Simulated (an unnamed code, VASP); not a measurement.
## One calculation of ScInSbP3, two programs

```xyz
6
Lattice="4.9659 0.0000 0.0000 0.0000 4.9659 0.0000 0.0000 0.0000 5.8170" Properties=species:S:1:pos:R:3 pbc="T T T"
Sc    0.0000    0.0000    0.0000
In    2.4829    2.4829    2.9085
Sb    0.0000    0.0000    2.9085
P     0.0000    2.4829    0.0000
P     2.4829    0.0000    0.0000
P     2.4829    2.4829    0.0000
```

Alike in both runs: functional PBE; k mesh 4 × 4 × 4; occupations gaussian, width 0.1 eV; no spin polarisation.

The unnamed code relaxed the structure, and its values are those at the end. VASP's run is a single point on that final structure, the one shown.

```csv
,VASP,unnamed code
version,VASP 6.6.1,unnamed code
potentials or method,"VASP PAW PBE potentials, release 64 (Sc_sv, In_d, Sb, P)","scalar-relativistic, plane waves, PAW"
plane-wave cutoff (eV),520,420
valence electrons in the cell,44,54
```

|  | VASP | unnamed code | unnamed code less VASP |
| --- | --- | --- | --- |
| gap on the k mesh at the Fermi level (eV) | none | none | - |
| pressure (GPa) | -0.1 | -0.1 | -0.01 |

A gap of «none» marks a metal or a gap that the smearing closes. VASP's potentials hold 44 valence electrons a cell and the unnamed code's 54, so a difference there can come from the potentials and not from the codes.

Neither program's run includes spin-orbit coupling.

How long it took:

- unnamed code: 52 s of wall time on 1 thread of an AMD EPYC 7571, started by `dft run input.yaml --threads 1 --pin off --max-ram 2560MiB --backend cpu --events-out ev --progress --plain --runs-dir out`.

Each run was timed once on a shared host, so it is rough. The unnamed code's time covers its whole relaxation, of 3 steps. The unnamed code was a development build. These times show the scale of the cost.
